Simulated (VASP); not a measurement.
# Sn4NO8 in VASP: single point with PBE+D3(BJ)

Aim: the single point of Sn4NO8 with PBE+D3(BJ).

Everything below comes from runs of VASP 6.6.1. Logs are shortened: lines on timing, memory, paths and dates and some standing lists are left out, and cuts for length are marked.

## (1) The cell of the first run

The cell holds a slab with vacuum, 26 atoms: a = 6.460 Å, b = 6.779 Å, c = 24.017 Å, α = 90.00°, β = 90.00°, γ = 90.00°.

## (2) Single point, PBE+D3(BJ)

File INCAR:

```
ALGO = Normal ; DIPOL = 0.5 0.5 0.476
EDIFF = 1E-7 ; ENCUT = 520
GGA = PE ; IDIPOL = 3
ISIF = 2 ; ISMEAR = 0
IVDW = 12 ; LASPH = T
LCHARG = F ; LDIPOL = T
LREAL = Auto ; LWAVE = F
NBANDS = 128 ; NELM = 100
PREC = Accurate ; SIGMA = 0.05
```

File KPOINTS:

```
k-points
0
Gamma
  3 2 1
```

File POSCAR:

```
Sn4NO8
1.0
    6.4600897544      0.0000000000      0.0000000000
    0.0000000000      6.7788694381      0.0000000000
    0.0000000000      0.0000000000     24.0167812915
O Sn N
16 8 2
Direct
    0.0000000000      0.0000000000      0.3331004227
    0.5000000000      0.0000000000      0.3331004227
    0.2500000000      0.3062105638      0.3877985636
    0.7500000000      0.3062105638      0.3877985636
    0.2500000000      0.6937894362      0.3877985636
    0.7500000000      0.6937894362      0.3877985636
    0.0000000000      0.0000000000      0.4424967045
    0.5000000000      0.0000000000      0.4424967045
    0.0000033013      0.4999487612      0.4737691885
    0.5000067658      0.4997736494      0.4736913811
    0.2506768952      0.8138322920      0.5367998627
    0.7493063573      0.8138374579      0.5367667575
    0.2507017042      0.1860441383      0.5366830062
    0.7493362432      0.1860267458      0.5367275496
   -0.0000188746      0.4999303286      0.5848392993
    0.4999950225      0.4997697892      0.5849032212
    0.0000000000      0.5000000000      0.3877985636
    0.5000000000      0.5000000000      0.3877985636
    0.2500000000      0.0000000000      0.3877985636
    0.7500000000      0.0000000000      0.3877985636
    0.0000160087     -0.0000595740      0.5265516202
    0.5000122863     -0.0000749942      0.5256143238
    0.2502574694      0.4999123481      0.5352979781
    0.7497276156      0.4999309328      0.5352827962
   -0.0003706934      0.9998861005      0.6390191009
   -0.0006670688      0.9985702352      0.6848447481
```

Potentials or basis: VASP PAW PBE potentials, release 64 (O, Sn_d, N).

Command:

```sh
cat potpaw_PBE.64/O/POTCAR potpaw_PBE.64/Sn_d/POTCAR potpaw_PBE.64/N/POTCAR > POTCAR
mpirun -np 1 vasp_std > vasp.out
```

OUTCAR:

```text
EDIFF = 1E-7
   ENCUT = 520
   GGA = PE
   ISIF = 2
   ISMEAR = 0
   IVDW = 12
   LASPH = T
   LREAL = Auto
   NELM = 100
   PREC = Accurate
 IVDW          = 12

 ion  position               nearest neighbor table
   1  0.000  0.000  0.333-  19 2.08  20 2.08
   2  0.500  0.000  0.333-  19 2.08  20 2.08
   3  0.250  0.306  0.388-  19 2.08  18 2.08  17 2.08
   4  0.750  0.306  0.388-  20 2.08  18 2.08  17 2.08
   5  0.250  0.694  0.388-  19 2.08  18 2.08  17 2.08
   6  0.750  0.694  0.388-  20 2.08  18 2.08  17 2.08
   7  0.000  0.000  0.442-  21 2.02  20 2.08  19 2.08
   8  0.500  0.000  0.442-  22 2.00  20 2.08  19 2.08
   9  0.000  0.500  0.474-  17 2.06  24 2.19  23 2.19
  10  0.500  0.500  0.474-  18 2.06  24 2.19  23 2.19
  11  0.251  0.814  0.537-  22 2.06  21 2.07  23 2.13
  12  0.749  0.814  0.537-  22 2.06  21 2.07  24 2.13
  13  0.251  0.186  0.537-  22 2.06  21 2.07  23 2.13
  14  0.749  0.186  0.537-  22 2.06  21 2.07  24 2.13
  15  1.000  0.500  0.585-  23 2.01  24 2.01
  16  0.500  0.500  0.585-  23 2.01  24 2.01
  17  0.000  0.500  0.388-   9 2.06   4 2.08   5 2.08   6 2.08   3 2.08  18 3.23  18 3.23  20 3.75
                            19 3.75  20 3.75  19 3.75
  18  0.500  0.500  0.388-  10 2.06   4 2.08   5 2.08   6 2.08   3 2.08  17 3.23  17 3.23  20 3.75
                            19 3.75  20 3.75  19 3.75
  19  0.250  0.000  0.388-   3 2.08   5 2.08   1 2.08   2 2.08   7 2.08   8 2.08  20 3.23  20 3.23
                            22 3.68  21 3.70  17 3.75  17 3.75  18 3.75  18 3.75
  20  0.750  0.000  0.388-   4 2.08   6 2.08   1 2.08   2 2.08   7 2.08   8 2.08  19 3.23  19 3.23
                            22 3.68  21 3.70  17 3.75  17 3.75  18 3.75  18 3.75
  21  0.000  1.000  0.527-   7 2.02  13 2.07  14 2.07  11 2.07  12 2.07  25 2.70  22 3.23  22 3.23
                            19 3.70  20 3.70
  22  0.500  1.000  0.526-   8 2.00  13 2.06  12 2.06  14 2.06  11 2.06  21 3.23  21 3.23  20 3.68
                            19 3.68
  23  0.250  0.500  0.535-  16 2.01  15 2.01  13 2.13  11 2.13  10 2.19   9 2.19  24 3.23  24 3.23

  24  0.750  0.500  0.535-  16 2.01  15 2.01  14 2.13  12 2.13  10 2.19   9 2.19  23 3.23  23 3.23

  25  1.000  1.000  0.639-  26 1.10  21 2.70
  26  0.999  0.999  0.685-  25 1.10

  LATTYP: Found a simple orthorhombic cell.
 ALAT       =     6.4600897544
 B/A-ratio  =     1.0493460147
 C/A-ratio  =     3.7177163483

  Lattice vectors:

 A1 = (   6.4600897544,   0.0000000000,   0.0000000000)
 A2 = (   0.0000000000,   6.7788694381,   0.0000000000)
 A3 = (   0.0000000000,   0.0000000000,  24.0167812915)

Analysis of symmetry for initial positions (statically):
=====================================================================
 Subroutine PRICEL returns:
 Original cell was already a primitive cell.

 Routine SETGRP: Setting up the symmetry group for a
 simple orthorhombic supercell.

 Subroutine GETGRP returns: Found  1 space group operations
 (whereof  1 operations were pure point group operations)
 out of a pool of  8 trial point group operations.

The static configuration has the point symmetry C_1 .

Analysis of symmetry for dynamics (positions and initial velocities):
=====================================================================
 Subroutine PRICEL returns:
 Original cell was already a primitive cell.

 Routine SETGRP: Setting up the symmetry group for a
 simple orthorhombic supercell.

 Subroutine GETGRP returns: Found  1 space group operations
 (whereof  1 operations were pure point group operations)
 out of a pool of  8 trial point group operations.

The dynamic configuration has the point symmetry C_1 .

 Subroutine INISYM returns: Found  1 space group operations
 (whereof  1 operations are pure point group operations),
 and found     1 'primitive' translations

----------------------------------------------------------------------------------------

                                     Primitive cell

  volume of cell :    1051.7454

  direct lattice vectors                    reciprocal lattice vectors
     6.460089754  0.000000000  0.000000000     0.154796611  0.000000000  0.000000000
     0.000000000  6.778869438  0.000000000     0.000000000  0.147517224  0.000000000
     0.000000000  0.000000000 24.016781291     0.000000000  0.000000000  0.041637553

[... 61 lines left out ...]

 KPOINTS: k-points

Automatic generation of k-mesh.
 Grid dimensions read from file:
 generate k-points for:    3    2    1

 Generating k-lattice:

  Cartesian coordinates                     Fractional coordinates (reciprocal lattice)
     0.051598870  0.000000000  0.000000000     0.333333333  0.000000000  0.000000000
     0.000000000  0.073758612  0.000000000     0.000000000  0.500000000  0.000000000
     0.000000000  0.000000000  0.041637553     0.000000000  0.000000000  1.000000000

  Length of vectors
     0.051598870  0.073758612  0.041637553

  Shift w.r.t. Gamma in fractional coordinates (k-lattice)
     0.000000000  0.000000000  0.000000000

 Subroutine IBZKPT returns following result:
 ===========================================

 Found      4 irreducible k-points:

 Following reciprocal coordinates:
            Coordinates               Weight
  0.000000  0.000000  0.000000      1.000000
  0.333333  0.000000  0.000000      2.000000
  0.000000  0.500000  0.000000      1.000000
  0.333333  0.500000  0.000000      2.000000
   k-points           NKPTS =      4   k-points in BZ     NKDIM =      4   number of bands    NBANDS=    128
   number of dos      NEDOS =    301   number of ions     NIONS =     26
   total plane-waves  NPLWV = 432000
   dimension x,y,z NGX =    48 NGY =   50 NGZ =  180
   dimension x,y,z NGXF=    96 NGYF=  100 NGZF=  360
   ions per type =              16   8   2
   NGX,Y,Z   is equivalent  to a cutoff of  12.35, 12.26, 12.46 a.u.
   NGXF,Y,Z  is equivalent  to a cutoff of  24.70, 24.52, 24.92 a.u.
 SYSTEM =  unknown system
   PREC   = accura    normal or accurate (medium, high low for compatibility)
   ISTART =      0    job   : 0-new  1-cont  2-samecut
   ICHARG =      2    charge: 1-file 2-atom 10-const
   ISPIN  =      1    spin polarized calculation?
   LNONCOLLINEAR =      F non collinear calculations
   LSORBIT =      F    spin-orbit coupling
   LASPH  =      T    aspherical Exc in radial PAW
   ENCUT  =  520.0 eV  38.22 Ry    6.18 a.u.  12.01 12.60 44.66*2*pi/ulx,y,z
   NELM   =    100;   NELMIN=  2; NELMDL= -5     # of ELM steps
   EDIFF  = 0.1E-06   stopping-criterion for ELM
   LREAL  =      T    real-space projection
   EDIFFG = 0.1E-05   stopping-criterion for IOM
   NSW    =      0    number of steps for IOM
   IBRION =     -1    ionic relax: 0-MD 1-quasi-New 2-CG
   NFREE  =      0    steps in history (QN), initial steepest desc. (CG)
   ISIF   =      2    stress and relaxation
   ISYM   =      2    0-nonsym 1-usesym 2-fastsym
   POTIM  = 0.5000    time-step for ionic-motion
   TEBEG  =    0.0;   TEEND  =   0.0 temperature during run
   PSTRESS=    0.0 pullay stress
   NELECT =     218.0000    total number of electrons
   NUPDOWN=      -1.0000    fix difference up-down
   EMIN   =  10.00;   EMAX   =-10.00  energy-range for DOS
   EFERMI =   0.00;   METHOD = LEGACY
   ISMEAR =     0;   SIGMA  =   0.05  broadening in eV -4-tet -1-fermi 0-gaus
   EFERMI_NEDOS =   21; number of points for ismear=-14 and -15
   IALGO  =     38    algorithm
   IMIX   =      4    mixing-type and parameters
     AMIX     =   0.40;   BMIX     =  1.00
     AMIX_MAG =   1.60;   BMIX_MAG =  1.00
  volume/ion in A,a.u.               =      40.45       272.98
  Fermi-wavevector in a.u.,A,eV,Ry     =   0.968851  1.830862 12.771399  0.938671
  Thomas-Fermi vector in A             =   2.098854
   LORBIT       =      0    0 simple, 1 ext, 2 COOP (PROOUT), +10 PAW based schemes
   GGA     = PE    functional components
   LHFCALC =     F    Hartree Fock is set to
   AEXX    =    0.0000 exact exchange contribution
   IVDW    =    12    specifies the selected vdW correction
   LEPSILON=     F    determine dielectric tensor
   LRPA    =     F    only Hartree local field effects (RPA)
 non-spin polarized calculation
 Gauss-broadening in eV      SIGMA  =   0.05
  energy-cutoff  :      520.00
  volume of cell :     1051.75
 maximum number of plane-waves:     28372
   NGX = 25   NGY = 25   NGZ = 89

 dipolmoment           0.000000      0.000000      0.035445 electrons x Angstroem

 number of electron     217.9999990 magnetization

 dipolmoment           0.000000      0.000000     -0.080514 electrons x Angstroem

 Free energy of the ion-electron system (eV)
  ---------------------------------------------------
  ext. energy  EPLUGINS =         0.00000000
  ---------------------------------------------------
  free energy    TOTEN  =      -159.52550961 eV

  energy without entropy =     -159.52550961  energy(sigma->0) =     -159.52550961

 E-fermi :  -2.5863     XC(G=0):  -3.9669

 val. band max:       -2.8180258477   @ k =   0.3333   0.0000   0.0000
 cond. band min:      -2.3458868470   @ k =   0.0000   0.0000   0.0000
 fundamental gap:      0.4721390007
 Fermi energy:        -2.5863268280

 k-point     1 :       0.0000    0.0000    0.0000
  band No.  band energies     occupation
      1     -25.6263      2.00000
      2     -24.8964      2.00000
      3     -24.8556      2.00000
      4     -24.7423      2.00000
      5     -24.7029      2.00000
      6     -24.4066      2.00000
[... 485 lines left out ...]
    120       3.2880      0.00000
    121       3.4086      0.00000
 [bands above 121 left out]

------------------------ aborting loop because EDIFF is reached ----------------------------------------

 vacuum level on the upper side and lower side of the slab       (xc-potential included)        -0.229         0.094

 Edisp (eV)   -3.71057

 E8    (eV) :    -1.5289

  FORCE on cell =-STRESS in cart. coord.  units (eV):
  Direction    XX          YY          ZZ          XY          YZ          ZX
  --------------------------------------------------------------------------------------
  -------------------------------------------------------------------------------------
  Total     -11.14266    10.96323     2.27868    -0.00245    -0.01228     0.00039
  in kB     -16.97419    16.70084     3.47123    -0.00373    -0.01870     0.00059
  external pressure =        1.07 kB  Pullay stress =        0.00 kB

 VOLUME and BASIS-vectors are now :
 -----------------------------------------------------------------------------
  energy-cutoff  :      520.00
  volume of cell :     1051.75
      direct lattice vectors                 reciprocal lattice vectors
     6.460089754  0.000000000  0.000000000     0.154796611  0.000000000  0.000000000
     0.000000000  6.778869438  0.000000000     0.000000000  0.147517224  0.000000000
     0.000000000  0.000000000 24.016781291     0.000000000  0.000000000  0.041637553

 POSITION                                       TOTAL-FORCE (eV/Angst)
 -----------------------------------------------------------------------------------
      0.00000      0.00000      8.00000         0.000025     -0.000356      1.103638
      3.23004      0.00000      8.00000         0.000035     -0.000247      1.114782
      1.61502      2.07576      9.31367         0.000533      1.137570     -0.743691
      4.84507      2.07576      9.31367        -0.000378      1.137422     -0.743568
      1.61502      4.70311      9.31367         0.001509     -1.137836     -0.741748
      4.84507      4.70311      9.31367        -0.001335     -1.137902     -0.741882
[... 18 lines left out ...]
      6.45770      6.77810     15.34718         0.004484      0.010454     -1.733530
      6.45578      6.76918     16.44777        -0.002878     -0.012008      1.726631
 -----------------------------------------------------------------------------------
    total drift:                               -0.000931      0.004556     -0.009673

  FREE ENERGIE OF THE ION-ELECTRON SYSTEM (eV)
  ---------------------------------------------------
  free  energy   TOTEN  =      -163.2360764746 eV

  energy  without entropy=     -163.2360764746  energy(sigma->0) =     -163.23607647

 vacuum level on the upper side and lower side of the slab         3.640         3.971
```

Run time: 28 min. Hardware: 1 thread of AMD EPYC (Zen 3), shared host; peak memory 1 GiB.

What came out:

| Property | Result |
| --- | --- |
| Free energy | -163.2361 eV |
| Largest force | 3.174 eV/Å |
| Band gap on the k mesh | 0.47 eV (least direct gap 0.48 eV) |
| Dispersion energy per atom | -0.143 eV |

Forces on the atoms (eV/Å):
```
O    0.000  0.000  1.104
O    0.000  0.000  1.115
O    0.001  1.138 -0.744
O    0.000  1.137 -0.744
O    0.002 -1.138 -0.742
O   -0.001 -1.138 -0.742
O    0.000 -0.002  1.135
O    0.000 -0.003  0.886
O    0.000  0.002  0.041
O   -0.001  0.006  0.044
O    0.003 -0.026  0.008
O   -0.001 -0.029  0.009
O   -0.001  0.026  0.013
O   -0.001  0.028  0.010
O    0.000 -0.002  0.073
O    0.002  0.002  0.072
Sn   0.000 -0.002  2.379
Sn   0.000 -0.002  2.359
Sn  -0.026  0.001 -3.173
Sn   0.026  0.001 -3.173
Sn  -0.002  0.001  0.042
Sn  -0.001  0.003  0.057
Sn   0.003  0.000 -0.012
Sn  -0.006 -0.002 -0.009
N    0.004  0.010 -1.734
N   -0.003 -0.012  1.727
```

Caveat: the k points lie up to 0.46 Å⁻¹ apart; the standard files for N, O and F lose accuracy on very short bonds; spin-orbit coupling is left out, which moves the levels of the heavy elements.
